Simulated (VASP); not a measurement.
# Li2Rh (P-3m1) in VASP: a series of runs, part 2 of 2

VASP 6.6.1. Earlier steps stand in the parts before.

### 4 Single point, PBE

INCAR

```
SYSTEM = Li2Rh
PREC = Accurate ; ENCUT = 520
EDIFF = 1E-6 ; ISMEAR = 0
SIGMA = 0.2 ; LREAL = .FALSE.
LASPH = .TRUE. ; NELM = 80
ALGO = Fast ; ISIF = 2
LWAVE = .FALSE. ; LCHARG = .FALSE.
GGA = PE ; NBANDS = 30
```

KPOINTS

```
Automatic mesh
0
G
  8 6 4
  0 0 0
```

POSCAR

```
Li2Rh
1.0
    2.7225477159      0.0000000000      0.0000000000
    0.0000000000      4.7155909700      0.0000000000
    0.0000000000      0.0000000000      6.8815440621
Li Rh
4 2
Direct
    1.0000000000      0.3333333333      0.3008299752
    0.5000000000      0.8333333333      0.3008299752
    0.5000000000      0.1666666667      0.6991700248
    0.0000000000      0.6666666667      0.6991700248
    0.0000000000      0.0000000000      0.0000000000
    0.5000000000      0.5000000000      1.0000000000
```

Potentials or basis: VASP PAW PBE potentials, release 64 (Li_sv, Rh_pv).

Run with:

```console
$ cat potpaw_PBE.64/Li_sv/POTCAR potpaw_PBE.64/Rh_pv/POTCAR > POTCAR
$ mpirun -np 1 vasp_std > vasp.out
```

OUTCAR:

```text
SYSTEM = Li2Rh
   PREC = Accurate
   ENCUT = 520
   EDIFF = 1E-6
   ISMEAR = 0
   LREAL = .FALSE.
   LASPH = .TRUE.
   NELM = 80
   ISIF = 2
   GGA = PE

 ion  position               nearest neighbor table
   1  0.000  0.333  0.301-   5 2.60   6 2.60   6 2.60
   2  0.500  0.833  0.301-   6 2.60   5 2.60   5 2.60
   3  0.500  0.167  0.699-   6 2.60   5 2.60   5 2.60
   4  0.000  0.667  0.699-   5 2.60   6 2.60   6 2.60
   5  0.000  0.000  0.000-   1 2.60   4 2.60   3 2.60   2 2.60   2 2.60   3 2.60   6 2.72   6 2.72
                             6 2.72   6 2.72
   6  0.500  0.500  0.000-   2 2.60   3 2.60   1 2.60   4 2.60   1 2.60   4 2.60   5 2.72   5 2.72
                             5 2.72   5 2.72

  LATTYP: Found a simple orthorhombic cell.
 ALAT       =     2.7225477159
 B/A-ratio  =     1.7320508076
 C/A-ratio  =     2.5276119210

  Lattice vectors:

 A1 = (   2.7225477159,   0.0000000000,   0.0000000000)
 A2 = (   0.0000000000,   4.7155909700,   0.0000000000)
 A3 = (   0.0000000000,   0.0000000000,   6.8815440621)

Analysis of symmetry for initial positions (statically):
[... 202 lines left out ...]
 fundamental gap:      0.0407230643
 Fermi energy:         4.3131786800

 k-point     1 :       0.0000    0.0000    0.0000
  band No.  band energies     occupation
      1     -41.8046      2.00000
      2     -41.4892      2.00000
      3     -41.4358      2.00000
      4     -41.4237      2.00000
      5     -41.3876      2.00000
      6     -41.3868      2.00000
[... 781 lines left out ...]
     29      11.5078      0.00000
     30      12.6268      0.00000

 [... further k-points ...]

------------------------ aborting loop because EDIFF is reached ----------------------------------------

  FORCE on cell =-STRESS in cart. coord.  units (eV):
  Direction    XX          YY          ZZ          XY          YZ          ZX
  --------------------------------------------------------------------------------------
  -------------------------------------------------------------------------------------
  Total       -0.0808111      0.1654727     -0.0801764      0.0000000     -0.0302253      0.0000000
  in kB       -1.4654945      3.0008171     -1.4539848      0.0000000     -0.5481309      0.0000000
  external PRESSURE =       0.0271126 kB  Pullay stress =       0.0000000 kB

 VOLUME and BASIS-vectors are now :
 -----------------------------------------------------------------------------
  energy-cutoff  :      520.00
  volume of cell :       88.35
      direct lattice vectors                 reciprocal lattice vectors
     2.722547716  0.000000000  0.000000000     0.367303021  0.000000000  0.000000000
     0.000000000  4.715590970  0.000000000     0.000000000  0.212062498  0.000000000
     0.000000000  0.000000000  6.881544062     0.000000000  0.000000000  0.145316224

 POSITION                                       TOTAL-FORCE (eV/Angst)
 -----------------------------------------------------------------------------------
      0.00000      1.57186      2.07017         0.000000     -0.004546      0.006885
      1.36127      3.92966      2.07017         0.000000     -0.004546      0.006885
      1.36127      0.78593      4.81137         0.000000      0.004546     -0.006885
      0.00000      3.14373      4.81137        -0.000000      0.004546     -0.006885
      0.00000      0.00000      0.00000        -0.000000      0.000000      0.000000
      1.36127      2.35780      0.00000        -0.000000     -0.000000     -0.000000
 -----------------------------------------------------------------------------------
    total drift:                               -0.000000      0.000000     -0.000000

  FREE ENERGIE OF THE ION-ELECTRON SYSTEM (eV)
  ---------------------------------------------------
  free  energy   TOTEN  =       -22.9374074417 eV

  energy  without entropy=      -22.8482361786  energy(sigma->0) =      -22.89282181
```

Wall time 2.7 min (1 thread of Intel Xeon Platinum 8488C (Sapphire Rapids), shared host); peak memory 0.28 GiB.

Results:

```yaml
Free_energy: -22.9374 eV
Largest_force: 0.008 eV/Å
Band_gap_on_the_k_mesh: zero (bands 21 and 22 overlap by 2.14 eV)
```

Forces in eV/Å, atoms in the order of the input:
```
Li   0.000 -0.005  0.007
Li   0.000 -0.005  0.007
Li   0.000  0.005 -0.007
Li   0.000  0.005 -0.007
Rh   0.000  0.000  0.000
Rh   0.000  0.000  0.000
```

Caveat: the cutoff is under 1.25 times the usual one of these potentials, so pressure, stress and relaxed cells hold a basis-set (Pulay) error.

### 5 Overview

| task | cell | k mesh | cutoff (eV) | smearing | gap on the mesh (eV) | pressure (GPa) | relaxed volume (Å³/atom) | largest force (eV/Å) |
| --- | --- | --- | --- | --- | --- | --- | --- | --- |
| relaxation of cell and atoms | relaxed from a = 3.023, b = 3.023, c = 7.059 Å, angles 90.0, 90.0, 120.0°, 3 atoms, atomic positions A | 6 × 6 × 4 | 600 | gaussian 0.1 eV | none | -0.1 | 14.63 | 0.02 |
| relaxation of cell and atoms | relaxed from a = 2.728, b = 2.728, c = 6.879 Å, angles 90.0, 90.0, 120.0°, 3 atoms, atomic positions B | 9 × 9 × 4 | 600 | gaussian 0.1 eV | none | 0.0 | 14.71 | - |
| single point | a = 2.723, b = 4.716, c = 6.882 Å, 6 atoms, atomic positions C | 8 × 6 × 4 | 520 | gaussian 0.2 eV | none | - | - | 0.01 |

Alike in all rows: level PBE; potentials or basis VASP PAW PBE potentials, release 64 (Li_sv, Rh_pv); no spin polarisation.

Caveats: some runs use coarse meshes; the cutoff is under 1.25 times the usual one of these potentials, so pressure, stress and relaxed cells hold a basis-set (Pulay) error; the volume moved by over 15 % at a fixed basis, so the end points are rough (at least some runs).

Absolute energies hang on the potentials; compare differences alone.

The gap in the log of VASP goes by the Fermi energy; the results here count the filled bands.